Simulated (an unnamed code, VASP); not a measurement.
# Ti: VASP beside the unnamed code

The input INCAR:

```
  ALGO = Normal
  DIPOL = 0.5 0.5 0.325
  EDIFF = 1E-6
  ENCUT = 400
  GGA = PE
  GGA_COMPAT = F
  IDIPOL = 3
  ISIF = 2
  ISMEAR = 0
  LASPH = T
  LCHARG = F
  LDIPOL = T
  LREAL = F
  LWAVE = F
  NBANDS = 84
  NELM = 120
  NELMDL = -8
  PREC = Accurate
  SIGMA = 0.1
```

Contents of KPOINTS:

```
k-points
0
Gamma
  5 6 1
```

File POSCAR:

```
Ti
1.0
    5.8763264168      0.0000000000      0.0000000000
    0.0000000000      4.6504654182      0.0000000000
    0.0000000000      0.0000000000     21.2842241976
Ti
12
Direct
    0.0000000000      0.7500000000      0.1879326191
    0.5000000000      0.7500000000      0.1879326191
    0.2500000000      0.2500000000      0.2277825405
    0.7500000000      0.2500000000      0.2277825405
    0.2500000000      0.7500000000      0.3074823831
    0.7500000000      0.7500000000      0.3074823831
    0.0000000000      0.2500000000      0.3461291962
    0.5000000000      0.2500000000      0.3461291962
    0.0000000000      0.7500000000      0.4220680052
    0.5000000000      0.7500000000      0.4220680052
    0.2500000000      0.2500000000      0.4596937199
    0.7500000000      0.2500000000      0.4596937199
```

Input for the unnamed code:

```yaml
crystal:
  lattice:
    - [5.8763264168, 0.0, 0.0]
    - [0.0, 4.6504654182, 0.0]
    - [0.0, 0.0, 21.2842241976]
  atoms:
    - { symbol: Ti, position: [0.0, 0.75, 0.1879326191] }
    - { symbol: Ti, position: [0.5, 0.75, 0.1879326191] }
    - { symbol: Ti, position: [0.25, 0.25, 0.2277825405] }
    - { symbol: Ti, position: [0.75, 0.25, 0.2277825405] }
    - { symbol: Ti, position: [0.25, 0.75, 0.3074823831] }
    - { symbol: Ti, position: [0.75, 0.75, 0.3074823831] }
    - { symbol: Ti, position: [0.0, 0.25, 0.3461291962] }
    - { symbol: Ti, position: [0.5, 0.25, 0.3461291962] }
    - { symbol: Ti, position: [0.0, 0.75, 0.4220680052] }
    - { symbol: Ti, position: [0.5, 0.75, 0.4220680052] }
    - { symbol: Ti, position: [0.25, 0.25, 0.4596937199] }
    - { symbol: Ti, position: [0.75, 0.25, 0.4596937199] }
basis:
  ecutwfc: 420
kpoints:
  mp_grid: { grid: [5, 6, 1] }
hamiltonian:
  xc: pbe
  pseudopotentials: { kind: paw, paw: { folder: soft_1 } }
scf:
  occupations: { method: gaussian, width: 0.1 }
output:
  forces: true
  eigenvalues: true
efield:
  axis: 3
  dipole_correction: true
  ramp_width: 0.04
```

Alike in both runs: task single point; functional PBE; k mesh 5 × 6 × 1; occupations gaussian, width 0.1 eV; no spin polarisation.

|  | VASP | unnamed code |
| --- | --- | --- |
| version | VASP 6.6.1 | unnamed code |
| potentials or method | VASP PAW PBE potentials, release 64 (Ti_sv) | scalar-relativistic, plane waves, PAW |
| plane-wave cutoff (eV) | 400 | 420 |
| valence electrons in the cell | 144 | 144 |

```tsv
	VASP	unnamed code	unnamed code less VASP
gap on the k mesh at the Fermi level (eV)	none	none	-
rms of the force components (eV/Å)	0.125	0.122	-0.0021
```

Atom by atom the forces differ by 0.004 eV/Å (rms over components). A gap of «none» marks a metal or a gap that the smearing closes. The functional is the same, so the differences come from potentials, cutoffs and numerics.

Cost of the runs:

|  | VASP | unnamed code |
| --- | --- | --- |
| wall time | not given | 12 s |
| run on | 1 core | 4 threads |
| processor | Intel Xeon Platinum 8259CL (Skylake/Cascade Lake) | Intel Xeon 6975P-C (Granite Rapids) |
| launch command | `mpirun -np 1 vasp_std > vasp.out` | `dft run input.yaml --threads 4 --pin off --max-ram 12288MiB --backend cpu --events-out ev --progress --plain --runs-dir out` |

Each time is that of a single run on a shared host, so it is rough. A time includes anything else that the run computed. The unnamed code was a development build.
